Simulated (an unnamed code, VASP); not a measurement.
**Two plane-wave programs on Ga4P3N**

POSCAR

```
Ga4P3N
1.0
    3.6941549492      0.0000000000      0.0000000000
    0.0000000000      7.4309713026      0.0000000000
    0.0000000000      0.0000000000      5.1643422106
N Ga P
1 4 3
Direct
    0.0000000000      0.0000000000      0.0052907708
    0.5000000000      0.0000000000      0.8061830634
    0.0000000000      0.7819314296      0.2281592268
    0.5000000000      0.5000000000      0.7294255949
    0.0000000000      0.2180685704      0.2281592268
    0.5000000000      0.7669783591      0.5012571981
    0.0000000000      0.5000000000      0.0002677209
    0.5000000000      0.2330216409      0.5012571981
```

The input INCAR.step1:

```
PREC = Accurate
ENCUT = 520
ISMEAR = -1
SIGMA = 0.02
LREAL = False
LASPH = True
NELM = 60
NBANDS = 46
GGA = PE
ALGO = Normal
EDIFF = 1E-4
LWAVE = True
LCHARG = False
```

INCAR.step2

```
PREC = Accurate
ENCUT = 520
EDIFF = 1E-7
ISMEAR = -1
SIGMA = 0.02
LREAL = False
LASPH = True
NELM = 60
ALGO = Normal
ISIF = 2
LWAVE = False
LCHARG = False
METAGGA = R2SCAN
LMIXTAU = True
NBANDS = 46
ISTART = 1
```

Contents of KPOINTS:

```
Automatic mesh
0
Gamma
  8 4 6
```

Input for the unnamed code:

```yaml
crystal:
  lattice:
    - [3.6941549492, 0.0, 0.0]
    - [0.0, 7.4309713026, 0.0]
    - [0.0, 0.0, 5.1643422106]
  atoms:
    - { symbol: "N", position: [0.0, 0.0, 0.0052907708] }
    - { symbol: Ga, position: [0.5, 0.0, 0.8061830634] }
    - { symbol: P, position: [0.5, 0.7669783591, 0.5012571981] }
    - { symbol: Ga, position: [0.0, 0.7819314296, 0.2281592268] }
    - { symbol: P, position: [0.0, 0.5, 0.0002677209] }
    - { symbol: Ga, position: [0.5, 0.5, 0.7294255949] }
    - { symbol: P, position: [0.5, 0.2330216409, 0.5012571981] }
    - { symbol: Ga, position: [0.0, 0.2180685704, 0.2281592268] }
kpoints:
  mp_grid: { grid: [8, 4, 6] }
  band_path:
    path:
      - [0.0, 0.0, 0.0]
      - [0.5, 0.0, 0.0]
      - [0.5, 0.5, 0.0]
      - [0.0, 0.5, 0.0]
      - [0.0, 0.0, 0.5]
      - [0.5, 0.0, 0.5]
      - [0.5, 0.5, 0.5]
      - [0.0, 0.5, 0.5]
    npoints: 1
hamiltonian:
  xc: r2scan
scf:
  occupations: { method: fermi_dirac, width: 0.02 }
  n_extra_bands: 6
output:
  forces: true
  stress: true
  eigenvalues: true
```

Alike in both runs: task single point; functional r2SCAN; k mesh 8 × 4 × 6; occupations fermi-dirac, width 0.02 eV; no spin polarisation.

|  | VASP | unnamed code |
| --- | --- | --- |
| version | VASP 6.6.1 | unnamed code |
| potentials or method | VASP PAW PBE potentials, release 64 (N, Ga_d, P) | plane waves, PAW |
| plane-wave cutoff (eV) | 520 | 500 |
| valence electrons in the cell | 72 | 72 |

The unnamed code gave:

```
pressure (GPa)                     : 0.0
rms of the force components (eV/Å) : 0.001
```

Task: What did VASP give for the same quantities?

Result: Pressure (GPa): 0.1; rms of the force components (eV/Å): 0.022.

VASP's potentials were made for PBE, not for r2SCAN. The functional is the same, so the differences come from potentials, cutoffs and numerics.

Run times:

- unnamed code: 36 s of wall time on 2 threads of an AMD EPYC 7R13 (Zen 3), started by `dft run input.yaml --threads 2 --pin off --max-ram 29491MiB --backend cpu --events-out ev --progress --plain --runs-dir out`.

Each time is that of a single run on a host shared with other jobs, which can slow it. A time includes anything else that the run computed. The unnamed code was a development build. These times show the scale of the cost.
